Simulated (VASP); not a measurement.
# Mg2Si (I4/mmm) in VASP: electric field gradients with PBEsol

Aim: the electric field gradients of Mg2Si with PBEsol.

Everything below comes from runs of VASP 6.6.1. Logs are shortened: lines on timing, memory, paths and dates and some standing lists are left out, and cuts for length are marked.

## (1) The cell of the first run

It takes space group I4/mmm (No. 139, tetragonal). Conventional cell: a = 4.473 Å, b = 4.473 Å, c = 6.390 Å, α = 90.00°, β = 90.00°, γ = 90.00°. Mg (site symmetry -4m2) has 4 Si at 2.75 Å and 6 Mg at 3.16 to 3.20 Å within 3.6 Å. Si (site symmetry 4/mmm) has 8 Mg at 2.75 Å within 3.6 Å.

## (2) Electric field gradients, PBEsol (equal xx and yy strain of -1 %)

Contents of INCAR:

```
SYSTEM = Mg2Si
ALGO = Normal ; EDIFF = 1E-8
ENCUT = 520 ; GGA = PS
GGA_COMPAT = .False. ; ISIF = 2
ISMEAR = -1 ; LASPH = .True.
LCHARG = .False. ; LEFG = .True.
LREAL = .False. ; LWAVE = .False.
NBANDS = 11 ; NELM = 120
PREC = Accurate ; SIGMA = 0.05
```

Contents of KPOINTS:

```
k-points
0
Gamma
  9 9 9
  0 0 0
```

Contents of POSCAR:

```
Mg2Si
1.0
    0.0000000000      3.1630500000      3.1950000000
    3.1630500000      0.0000000000      3.1950000000
    3.1630500000      3.1630500000      0.0000000000
Mg Si
2 1
Direct
    0.2500000000      0.2500000000      0.2500000000
    0.7500000000      0.7500000000      0.7500000000
    0.0000000000      0.0000000000      0.0000000000
```

Potentials or basis: VASP PAW PBE potentials, release 64 (Mg, Si).

Launch:

```sh
cat potpaw_PBE.64/Mg/POTCAR potpaw_PBE.64/Si/POTCAR > POTCAR
mpirun -np 1 vasp_std > vasp.out
```

OUTCAR:

```text
SYSTEM = Mg2Si
   EDIFF = 1E-8
   ENCUT = 520
   GGA = PS
   ISIF = 2
   ISMEAR = -1
   LASPH = .True.
   LREAL = .False.
   NELM = 120
   PREC = Accurate

 ion  position               nearest neighbor table
   1  0.250  0.250  0.250-   3 2.75   3 2.75   3 2.75   3 2.75   2 3.16   2 3.16   2 3.16   2 3.16
                             2 3.19   2 3.19
   2  0.750  0.750  0.750-   3 2.75   3 2.75   3 2.75   3 2.75   1 3.16   1 3.16   1 3.16   1 3.16
                             1 3.19   1 3.19
   3  0.000  0.000  0.000-   2 2.75   2 2.75   2 2.75   1 2.75   2 2.75   1 2.75   1 2.75   1 2.75

  LATTYP: Found a body centered tetragonal cell.
 ALAT       =     4.4732282085
 C/A-ratio  =     1.4284985479

  Lattice vectors:

 A1 = (  -3.1630500000,   0.0000000000,   3.1950000000)
 A2 = (   3.1630500000,   0.0000000000,   3.1950000000)
 A3 = (   0.0000000000,   3.1630500000,  -3.1950000000)

Analysis of symmetry for initial positions (statically):
=====================================================================
 Subroutine PRICEL returns:
 Original cell was already a primitive cell.

 Routine SETGRP: Setting up the symmetry group for a
 body centered tetragonal supercell.

 Subroutine GETGRP returns: Found 16 space group operations
 (whereof 16 operations were pure point group operations)
 out of a pool of 16 trial point group operations.

The static configuration has the point symmetry D_4h.

Analysis of symmetry for dynamics (positions and initial velocities):
=====================================================================
 Subroutine PRICEL returns:
 Original cell was already a primitive cell.

 Routine SETGRP: Setting up the symmetry group for a
 body centered tetragonal supercell.

 Subroutine GETGRP returns: Found 16 space group operations
 (whereof 16 operations were pure point group operations)
 out of a pool of 16 trial point group operations.

The dynamic configuration has the point symmetry D_4h.

 Subroutine INISYM returns: Found 16 space group operations
 (whereof 16 operations are pure point group operations),
 and found     1 'primitive' translations

----------------------------------------------------------------------------------------

                                     Primitive cell

  volume of cell :      63.9312

  direct lattice vectors                    reciprocal lattice vectors
     0.000000000  3.163050000  3.195000000    -0.158075275  0.158075275  0.156494523
     3.163050000  0.000000000  3.195000000     0.158075275 -0.158075275  0.156494523
     3.163050000  3.163050000  0.000000000     0.158075275  0.158075275 -0.156494523

  length of vectors
     4.495877034  4.495877034  4.473228208     0.272884813  0.272884813  0.272884813

  position of ions in fractional coordinates (direct lattice)
     0.250000000  0.250000000  0.250000000
     0.750000000  0.750000000  0.750000000
     0.000000000  0.000000000  0.000000000

  ion indices of the primitive-cell ions
   primitive index   ion index
                 1           1
                 2           2
                 3           3

----------------------------------------------------------------------------------------

 KPOINTS: k-points

Automatic generation of k-mesh.
 Grid dimensions read from file:
 generate k-points for:    9    9    9

 Generating k-lattice:

  Cartesian coordinates                     Fractional coordinates (reciprocal lattice)
    -0.017563919  0.017563919  0.017388280     0.111111111 -0.000000000  0.000000000
     0.017563919 -0.017563919  0.017388280    -0.000000000  0.111111111  0.000000000
     0.017563919  0.017563919 -0.017388280     0.000000000  0.000000000  0.111111111

  Length of vectors
     0.030320535  0.030320535  0.030320535
[... 44 lines left out ...]
 SYSTEM =  Mg2Si
   PREC   = accura    normal or accurate (medium, high low for compatibility)
   ISTART =      0    job   : 0-new  1-cont  2-samecut
   ICHARG =      2    charge: 1-file 2-atom 10-const
   ISPIN  =      1    spin polarized calculation?
   LNONCOLLINEAR =      F non collinear calculations
   LSORBIT =      F    spin-orbit coupling
   LASPH  =      T    aspherical Exc in radial PAW
   ENCUT  =  520.0 eV  38.22 Ry    6.18 a.u.   8.36  8.36  8.32*2*pi/ulx,y,z
   NELM   =    120;   NELMIN=  2; NELMDL= -5     # of ELM steps
   EDIFF  = 0.1E-07   stopping-criterion for ELM
   LREAL  =      F    real-space projection
   EDIFFG = 0.1E-06   stopping-criterion for IOM
   NSW    =      0    number of steps for IOM
   IBRION =     -1    ionic relax: 0-MD 1-quasi-New 2-CG
   NFREE  =      0    steps in history (QN), initial steepest desc. (CG)
   ISIF   =      2    stress and relaxation
   ISYM   =      2    0-nonsym 1-usesym 2-fastsym
   POTIM  = 0.5000    time-step for ionic-motion
   TEBEG  =    0.0;   TEEND  =   0.0 temperature during run
   PSTRESS=    0.0 pullay stress
   NELECT =       8.0000    total number of electrons
   NUPDOWN=      -1.0000    fix difference up-down
   EMIN   =  10.00;   EMAX   =-10.00  energy-range for DOS
   EFERMI =   0.00;   METHOD = LEGACY
   ISMEAR =    -1;   SIGMA  =   0.05  broadening in eV -4-tet -1-fermi 0-gaus
   EFERMI_NEDOS =   21; number of points for ismear=-14 and -15
   IALGO  =     38    algorithm
   IMIX   =      4    mixing-type and parameters
     AMIX     =   0.40;   BMIX     =  1.00
     AMIX_MAG =   1.60;   BMIX_MAG =  1.00
  volume/ion in A,a.u.               =      21.31       143.81
  Fermi-wavevector in a.u.,A,eV,Ry     =   0.818843  1.547388  9.122753  0.670503
  Thomas-Fermi vector in A             =   1.929542
   LORBIT       =      0    0 simple, 1 ext, 2 COOP (PROOUT), +10 PAW based schemes
   GGA     = PS    functional components
   LHFCALC =     F    Hartree Fock is set to
   AEXX    =    0.0000 exact exchange contribution
   IVDW    =     0    specifies the selected vdW correction
   LEPSILON=     F    determine dielectric tensor
   LRPA    =     F    only Hartree local field effects (RPA)
 non-spin polarized calculation
  energy-cutoff  :      520.00
  volume of cell :       63.93
 maximum number of plane-waves:      1743
 NGX is ok and might be reduce to    36

 number of electron       8.0000000 magnetization

 Free energy of the ion-electron system (eV)
  ---------------------------------------------------
  ext. energy  EPLUGINS =         0.00000000
  ---------------------------------------------------
  free energy    TOTEN  =        -9.66898026 eV

  energy without entropy =       -9.66803297  energy(sigma->0) =       -9.66850662

 E-fermi :   3.6583     XC(G=0):  -8.8800

 val. band max:        3.5743221052   @ k =   0.0000   0.0000   0.0000
 cond. band min:       3.7514071818   @ k =   0.4444   0.0000   0.4444
 fundamental gap:      0.1770850766
 Fermi energy:         3.6583125145

 k-point     1 :       0.0000    0.0000    0.0000
  band No.  band energies     occupation
      1      -5.5668      2.00000
      2       3.5298      1.85790
      3       3.5743      1.68576
      4       3.5743      1.68576
      5       5.3832      0.00000
      6       6.0897      0.00000
      7       6.0897      0.00000
      8       6.1393      0.00000
      9       9.1190      0.00000
     10       9.2491      0.00000
     11      10.0583      0.00000
[... 309 lines left out ...]
 k-point    24 :       0.4444    0.4444    0.0000
  band No.  band energies     occupation
      1      -3.7082      2.00000
      2      -0.7780      2.00000
      3       1.6755      2.00000
      4       1.6755      2.00000
      5       3.7896      0.13491
      6       4.0654      0.00058
      7      10.8859      0.00000
      8      10.8859      0.00000
      9      11.9688      0.00000
     10      12.0607      0.00000
     11      12.5664      0.00000

 [... further k-points ...]

------------------------ aborting loop because EDIFF is reached ----------------------------------------

  FORCE on cell =-STRESS in cart. coord.  units (eV):
  Direction    XX          YY          ZZ          XY          YZ          ZX
  --------------------------------------------------------------------------------------
  -------------------------------------------------------------------------------------
  Total       -0.1153577     -0.1153577     -0.4868258      0.0000000     -0.0000000      0.0000000
  in kB       -2.8909736     -2.8909736    -12.2003189      0.0000000     -0.0000000      0.0000000
  external PRESSURE =      -5.9940887 kB  Pullay stress =       0.0000000 kB

 VOLUME and BASIS-vectors are now :
 -----------------------------------------------------------------------------
  energy-cutoff  :      520.00
  volume of cell :       63.93
      direct lattice vectors                 reciprocal lattice vectors
     0.000000000  3.163050000  3.195000000    -0.158075275  0.158075275  0.156494523
     3.163050000  0.000000000  3.195000000     0.158075275 -0.158075275  0.156494523
     3.163050000  3.163050000  0.000000000     0.158075275  0.158075275 -0.156494523

 POSITION                                       TOTAL-FORCE (eV/Angst)
 -----------------------------------------------------------------------------------
      1.58153      1.58153      1.59750         0.000000      0.000000      0.000000
      4.74458      4.74458      4.79250        -0.000000     -0.000000      0.000000
      0.00000      0.00000      0.00000        -0.000000      0.000000     -0.000000
 -----------------------------------------------------------------------------------
    total drift:                               -0.000000     -0.000000     -0.000000

  FREE ENERGIE OF THE ION-ELECTRON SYSTEM (eV)
  ---------------------------------------------------
  free  energy   TOTEN  =        -9.6689802645 eV

  energy  without entropy=       -9.6680329664  energy(sigma->0) =       -9.66850662

 Electric field gradients (V/A^2)
---------------------------------------------------------------------
 ion       V_xx      V_yy      V_zz      V_xy      V_xz      V_yz
---------------------------------------------------------------------
   1      -0.068    -0.068     0.135    -0.000    -0.000    -0.000
   2      -0.068    -0.068     0.135    -0.000    -0.000    -0.000
   3      -0.519    -0.519     1.039     0.000     0.000     0.000
---------------------------------------------------------------------

 Electric field gradients after diagonalization (V/A^2)
 (convention: |V_zz| > |V_xx| > |V_yy|)
----------------------------------------------------------------------
 ion       V_xx      V_yy      V_zz     asymmetry (V_yy - V_xx)/ V_zz
----------------------------------------------------------------------
   1      -0.068    -0.068     0.135       0.000
   2      -0.068    -0.068     0.135       0.000
   3      -0.519    -0.519     1.039       0.000
----------------------------------------------------------------------

           NMR quadrupolar parameters

 Cq : quadrupolar parameter    Cq=e*Q*V_zz/h
 eta: asymmetry parameters     (V_yy - V_xx)/ V_zz
 Q  : nuclear electric quadrupole moment in mb (millibarn)
----------------------------------------------------------------------
 ion       Cq(MHz)       eta       Q (mb)
----------------------------------------------------------------------
   1       0.000       0.000       1.000
   2       0.000       0.000       1.000
   3       0.003       0.000       1.000
----------------------------------------------------------------------
```

Run time: 74 s. Hardware: 1 thread of AMD EPYC 7R43 (Zen 3), shared host; peak memory 0.19 GiB.

Results:

```
Free energy                             : -9.6690 eV
Pressure                                : -0.6 GPa
Band gap on the k mesh                  : 0.18 eV (least direct gap 1.81 eV)
Largest electric field gradient by atom : Mg +0.1; Si +1.0 V/Å²
```

Stress tensor (GPa, compression positive):
```
-0.29  0.00  0.00
 0.00 -0.29  0.00
 0.00  0.00 -1.22
```

Electric field gradients, principal values (V/Å²):
```
atom   least  middle  greatest (by size)
1 Mg  -0.068  -0.068               0.135
2 Mg  -0.068  -0.068               0.135
3 Si  -0.519  -0.519               1.039
```

Caveat: the cell differs from its parent crystal (equal xx and yy strain of -1 %); semilocal functionals underestimate gaps, and a narrow one can read as zero; without QUAD_EFG the Cq values of the log hold for a quadrupole moment of 1 mb, not for the nuclei; the PAW data sets were made with another functional, which shifts forces and pressure a little.
